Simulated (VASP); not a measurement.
# NdNb (Fm-3m) in VASP: single point with PBE

Aim: the single point of NdNb with PBE.

Everything below comes from runs of VASP 6.6.1. Logs are shortened: lines on timing, memory, paths and dates and some standing lists are left out, and cuts for length are marked.

### Step 1. The cell of the first run

The structure is cubic, space group Fm-3m (No. 225). The conventional cell has a = 5.815 Å, b = 5.815 Å, c = 5.815 Å, α = 90.00°, β = 90.00°, γ = 90.00°. Nd (site symmetry m-3m) has 6 Nb at 2.91 Å within 3.8 Å. Within 3.8 Å of Nb (site symmetry m-3m) lie 6 Nd at 2.91 Å.

The cell was generated, and may not be a known phase.

### Step 2. Single point, PBE

Contents of INCAR:

```
SYSTEM = NdNb
PREC     = Accurate       ! precision mode
ENCUT    = 690            ! plane-wave cutoff, eV
EDIFF    = 1E-6           ! SCF threshold, eV
ISMEAR   = 0              ! smearing method
SIGMA    = 0.1            ! smearing width, eV
LREAL    = .False.        ! projectors in reciprocal space
LASPH    = .True.         ! aspherical terms in the spheres
NELM     = 300            ! most SCF steps
ALGO     = All            ! electronic algorithm
ISIF     = 2              ! what is computed and relaxed
LWAVE    = .False.        ! write WAVECAR
LCHARG   = .True.         ! write CHGCAR
GGA      = PE             ! functional
LVHAR    = .True.       
NBANDS   = 20             ! bands
GGA_COMPAT= .False.      
LMAXMIX  = 6              ! l up to which the mixer works
ISEARCH  = 1            
KPAR     = 4
```

Contents of KPOINTS:

```
Automatic mesh
0
Gamma
  6 6 6
  0 0 0
```

Contents of POSCAR:

```
NdNb
1.0
    0.0000000000      2.9074116000      2.9074116000
    2.9074116000      0.0000000000      2.9074116000
    2.9074116000      2.9074116000      0.0000000000
Nd Nb
1 1
Direct
    0.0000000000      0.0000000000      0.0000000000
    0.5000000000      0.5000000000      0.5000000000
```

Potentials or basis: VASP PAW PBE potentials, release 64 (Nd, Nb_sv).

Command:

```
$ cat potpaw_PBE.64/Nd/POTCAR potpaw_PBE.64/Nb_sv/POTCAR > POTCAR
$ mpirun -np 4 vasp_std > vasp.out
```

OUTCAR:

```text
SYSTEM = NdNb
   PREC = Accurate
   ENCUT = 690
   EDIFF = 1E-6
   ISMEAR = 0
   LREAL = .False.
   LASPH = .True.
   NELM = 300
   ISIF = 2
   GGA = PE

 ion  position               nearest neighbor table
   1  0.000  0.000  0.000-   2 2.91   2 2.91   2 2.91   2 2.91   2 2.91   2 2.91
   2  0.500  0.500  0.500-   1 2.91   1 2.91   1 2.91   1 2.91   1 2.91   1 2.91

  LATTYP: Found a face centered cubic cell.
 ALAT       =     5.8148232000

  Lattice vectors:

 A1 = (   0.0000000000,   2.9074116000,   2.9074116000)
 A2 = (   2.9074116000,   0.0000000000,   2.9074116000)
 A3 = (   2.9074116000,   2.9074116000,   0.0000000000)

Analysis of symmetry for initial positions (statically):
=====================================================================
 Subroutine PRICEL returns:
 Original cell was already a primitive cell.

 Routine SETGRP: Setting up the symmetry group for a
 face centered cubic supercell.

 Subroutine GETGRP returns: Found 48 space group operations
 (whereof 48 operations were pure point group operations)
 out of a pool of 48 trial point group operations.

The static configuration has the point symmetry O_h .

Analysis of symmetry for dynamics (positions and initial velocities):
=====================================================================
 Subroutine PRICEL returns:
 Original cell was already a primitive cell.

 Routine SETGRP: Setting up the symmetry group for a
 face centered cubic supercell.

 Subroutine GETGRP returns: Found 48 space group operations
 (whereof 48 operations were pure point group operations)
 out of a pool of 48 trial point group operations.

The dynamic configuration has the point symmetry O_h .

 Subroutine INISYM returns: Found 48 space group operations
 (whereof 48 operations are pure point group operations),
 and found     1 'primitive' translations

----------------------------------------------------------------------------------------

                                     Primitive cell

  volume of cell :      49.1529

  direct lattice vectors                    reciprocal lattice vectors
     0.000000000  2.907411600  2.907411600    -0.171974274  0.171974274  0.171974274
     2.907411600  0.000000000  2.907411600     0.171974274 -0.171974274  0.171974274
     2.907411600  2.907411600  0.000000000     0.171974274  0.171974274 -0.171974274

  length of vectors
     4.111700916  4.111700916  4.111700916     0.297868181  0.297868181  0.297868181

  position of ions in fractional coordinates (direct lattice)
     0.000000000  0.000000000  0.000000000
     0.500000000  0.500000000  0.500000000

  ion indices of the primitive-cell ions
   primitive index   ion index
                 1           1
                 2           2

----------------------------------------------------------------------------------------

 KPOINTS: Automatic mesh

Automatic generation of k-mesh.
 Grid dimensions read from file:
 generate k-points for:    6    6    6

 Generating k-lattice:

  Cartesian coordinates                     Fractional coordinates (reciprocal lattice)
    -0.028662379  0.028662379  0.028662379     0.166666667  0.000000000  0.000000000
     0.028662379 -0.028662379  0.028662379     0.000000000  0.166666667  0.000000000
     0.028662379  0.028662379 -0.028662379     0.000000000  0.000000000  0.166666667

  Length of vectors
     0.049644697  0.049644697  0.049644697

  Shift w.r.t. Gamma in fractional coordinates (k-lattice)
     0.000000000  0.000000000  0.000000000

 Subroutine IBZKPT returns following result:
 ===========================================

 Found     16 irreducible k-points:

 Following reciprocal coordinates:
            Coordinates               Weight
  0.000000  0.000000  0.000000      1.000000
  0.166667  0.000000  0.000000      8.000000
  0.333333  0.000000  0.000000      8.000000
  0.500000  0.000000  0.000000      4.000000
  0.166667  0.166667  0.000000      6.000000
  0.333333  0.166667  0.000000     24.000000
[... 8 lines left out ...]
 -0.333333  0.333333  0.166667     24.000000
 -0.333333  0.500000  0.166667     12.000000
   k-points           NKPTS =     16   k-points in BZ     NKDIM =     16   number of bands    NBANDS=     20
   number of dos      NEDOS =    301   number of ions     NIONS =      2
   total plane-waves  NPLWV =  46656
   dimension x,y,z NGX =    36 NGY =   36 NGZ =   36
   dimension x,y,z NGXF=    72 NGYF=   72 NGZF=   72
   ions per type =               1   1
   NGX,Y,Z   is equivalent  to a cutoff of  14.56, 14.56, 14.56 a.u.
   NGXF,Y,Z  is equivalent  to a cutoff of  29.11, 29.11, 29.11 a.u.
 SYSTEM =  NdNb
   PREC   = accura    normal or accurate (medium, high low for compatibility)
   ISTART =      0    job   : 0-new  1-cont  2-samecut
   ICHARG =      2    charge: 1-file 2-atom 10-const
   ISPIN  =      1    spin polarized calculation?
   LNONCOLLINEAR =      F non collinear calculations
   LSORBIT =      F    spin-orbit coupling
   LASPH  =      T    aspherical Exc in radial PAW
   ENCUT  =  690.0 eV  50.71 Ry    7.12 a.u.   8.81  8.81  8.81*2*pi/ulx,y,z
   NELM   =    300;   NELMIN=  2; NELMDL= -5     # of ELM steps
   EDIFF  = 0.1E-05   stopping-criterion for ELM
   LREAL  =      F    real-space projection
   EDIFFG = 0.1E-04   stopping-criterion for IOM
   NSW    =      0    number of steps for IOM
   IBRION =     -1    ionic relax: 0-MD 1-quasi-New 2-CG
   NFREE  =      0    steps in history (QN), initial steepest desc. (CG)
   ISIF   =      2    stress and relaxation
   ISYM   =      2    0-nonsym 1-usesym 2-fastsym
   POTIM  = 0.5000    time-step for ionic-motion
   TEBEG  =    0.0;   TEEND  =   0.0 temperature during run
   PSTRESS=    0.0 pullay stress
   NELECT =      27.0000    total number of electrons
   NUPDOWN=      -1.0000    fix difference up-down
   EMIN   =  10.00;   EMAX   =-10.00  energy-range for DOS
   EFERMI =   0.00;   METHOD = LEGACY
   ISMEAR =     0;   SIGMA  =   0.10  broadening in eV -4-tet -1-fermi 0-gaus
   EFERMI_NEDOS =   21; number of points for ismear=-14 and -15
   IALGO  =     58    algorithm
   IMIX   =      4    mixing-type and parameters
     AMIX     =   0.40;   BMIX     =  1.00
     AMIX_MAG =   1.60;   BMIX_MAG =  1.00
  volume/ion in A,a.u.               =      24.58       165.85
  Fermi-wavevector in a.u.,A,eV,Ry     =   1.340745  2.533641 24.457800  1.797598
  Thomas-Fermi vector in A             =   2.469034
   LORBIT       =      0    0 simple, 1 ext, 2 COOP (PROOUT), +10 PAW based schemes
   GGA     = PE    functional components
   LHFCALC =     F    Hartree Fock is set to
   AEXX    =    0.0000 exact exchange contribution
   IVDW    =     0    specifies the selected vdW correction
   LEPSILON=     F    determine dielectric tensor
   LRPA    =     F    only Hartree local field effects (RPA)
 non-spin polarized calculation
 Gauss-broadening in eV      SIGMA  =   0.10
  energy-cutoff  :      690.00
  volume of cell :       49.15
 maximum number of plane-waves:      2085
   NGX = 17   NGY = 17   NGZ = 17

 number of electron      27.0000000 magnetization

 Free energy of the ion-electron system (eV)
  ---------------------------------------------------
  ext. energy  EPLUGINS =         0.00000000
  ---------------------------------------------------
  free energy    TOTEN  =       -13.30575862 eV

  energy without entropy =      -13.24807466  energy(sigma->0) =      -13.27691664

 E-fermi :   7.0052     XC(G=0): -11.1517

 val. band max:        7.0007900406   @ k =   0.5000   0.3333   0.0000
 cond. band min:       7.0124590083   @ k =   0.5000   0.3333   0.1667
 fundamental gap:      0.0116689677
 Fermi energy:         7.0051806266

 k-point     1 :       0.0000    0.0000    0.0000
  band No.  band energies     occupation
      1     -47.3774      2.00000
      2     -29.4258      2.00000
      3     -23.5115      2.00000
      4     -23.5115      2.00000
      5     -23.5115      2.00000
      6     -10.5313      2.00000
[... 12 lines left out ...]
     19       7.3081      0.00002
     20       7.3081      0.00002

 k-point     2 :       0.1667    0.0000    0.0000
  band No.  band energies     occupation
      1     -47.3765      2.00000
      2     -29.4284      2.00000
      3     -23.5115      2.00000
      4     -23.5115      2.00000
      5     -23.5033      2.00000
      6     -10.6647      2.00000
[... 12 lines left out ...]
     19       7.3174      0.00001
     20       7.3894      0.00000

 k-point     3 :       0.3333    0.0000    0.0000
  band No.  band energies     occupation
      1     -47.3745      2.00000
      2     -29.4339      2.00000
      3     -23.5114      2.00000
      4     -23.5114      2.00000
      5     -23.4868      2.00000
      6     -10.9174      2.00000
[... 12 lines left out ...]
     19       7.6109      0.00000
     20       7.8168      0.00000

 k-point     4 :       0.5000    0.0000    0.0000
  band No.  band energies     occupation
      1     -47.3735      2.00000
      2     -29.4366      2.00000
      3     -23.5114      2.00000
      4     -23.5114      2.00000
      5     -23.4786      2.00000
      6     -11.0375      2.00000
[... 12 lines left out ...]
     19       8.5284      0.00000
     20       8.7259      0.00000

 k-point     5 :       0.1667    0.1667    0.0000
  band No.  band energies     occupation
      1     -47.3762      2.00000
      2     -29.4264      2.00000
      3     -23.5182      2.00000
      4     -23.5182      2.00000
      5     -23.4972      2.00000
      6     -10.7266      2.00000
[... 12 lines left out ...]
     19       7.2914      0.00006
     20       7.4696      0.00000
[... 169 lines left out ...]
      6     -10.8377      2.00000
[... 12 lines left out ...]
     19       7.3350      0.00000
     20       8.6914      0.00000

 k-point    14 :       0.5000    0.3333    0.1667
  band No.  band energies     occupation
      1     -47.3733      2.00000
      2     -29.4172      2.00000
      3     -23.5405      2.00000
      4     -23.5275      2.00000
      5     -23.5024      2.00000
      6     -10.8956      2.00000
[... 12 lines left out ...]
     19       8.2688      0.00000
     20       8.3686      0.00000

 k-point    15 :      -0.3333    0.3333    0.1667
  band No.  band energies     occupation
      1     -47.3727      2.00000
      2     -29.4131      2.00000
      3     -23.5461      2.00000
      4     -23.5420      2.00000
      5     -23.4975      2.00000
      6     -10.8753      2.00000
[... 12 lines left out ...]
     19       7.5850      0.00000
     20       8.6515      0.00000

 k-point    16 :      -0.3333    0.5000    0.1667
  band No.  band energies     occupation
      1     -47.3724      2.00000
      2     -29.4023      2.00000
      3     -23.5672      2.00000
      4     -23.5482      2.00000
      5     -23.5085      2.00000
      6     -10.7951      2.00000
[... 12 lines left out ...]
     19       7.6480      0.00000
     20       7.9370      0.00000

------------------------ aborting loop because EDIFF is reached ----------------------------------------

  FORCE on cell =-STRESS in cart. coord.  units (eV):
  Direction    XX          YY          ZZ          XY          YZ          ZX
  --------------------------------------------------------------------------------------
  -------------------------------------------------------------------------------------
  Total       -2.0142454     -2.0142454     -2.0142454      0.0000000     -0.0000000     -0.0000000
  in kB      -65.6558466    -65.6558466    -65.6558466      0.0000000     -0.0000000     -0.0000000
  external PRESSURE =     -65.6558466 kB  Pullay stress =       0.0000000 kB

 VOLUME and BASIS-vectors are now :
 -----------------------------------------------------------------------------
  energy-cutoff  :      690.00
  volume of cell :       49.15
      direct lattice vectors                 reciprocal lattice vectors
     0.000000000  2.907411600  2.907411600    -0.171974274  0.171974274  0.171974274
     2.907411600  0.000000000  2.907411600     0.171974274 -0.171974274  0.171974274
     2.907411600  2.907411600  0.000000000     0.171974274  0.171974274 -0.171974274

 POSITION                                       TOTAL-FORCE (eV/Angst)
 -----------------------------------------------------------------------------------
      0.00000      0.00000      0.00000        -0.000000      0.000000     -0.000000
      2.90741      2.90741      2.90741         0.000000      0.000000      0.000000
 -----------------------------------------------------------------------------------
    total drift:                                0.000000      0.000000      0.000000

  FREE ENERGIE OF THE ION-ELECTRON SYSTEM (eV)
  ---------------------------------------------------
  free  energy   TOTEN  =       -13.3057586205 eV

  energy  without entropy=      -13.2480688743  energy(sigma->0) =      -13.27691375
```

Wall time 3 min (4 MPI ranks of Intel Xeon Platinum 8259CL at 2.50GHz (Skylake/Cascade Lake), shared host); peak memory 0.23 GiB.

Results:

* Free energy: -13.3058 eV
* Pressure: -6.6 GPa
* Band gap on the k mesh: zero (an odd number of electrons rules out a gap without spin polarisation)

Levels at points of the mesh, in eV from the Fermi level:
```csv
k point,band 11,band 12,band 13,band 14,band 15,band 16,band 17,band 18
"(0.00, 0.00, 0.00)",-1.64,-1.54,-1.54,-1.54,0.03,0.26,0.26,0.27
"(0.50, 0.00, 0.00)",-0.43,-0.43,-0.11,-0.11,0.19,0.31,0.38,1.41
"(0.50, 0.50, 0.00)",-0.79,0.05,0.13,0.16,0.16,0.18,0.28,0.33
```

Caveat: the cell stands under tension; spin-orbit coupling is left out, which moves the levels of the heavy elements; semilocal functionals describe open f shells poorly, which spoils levels, moments and volumes.
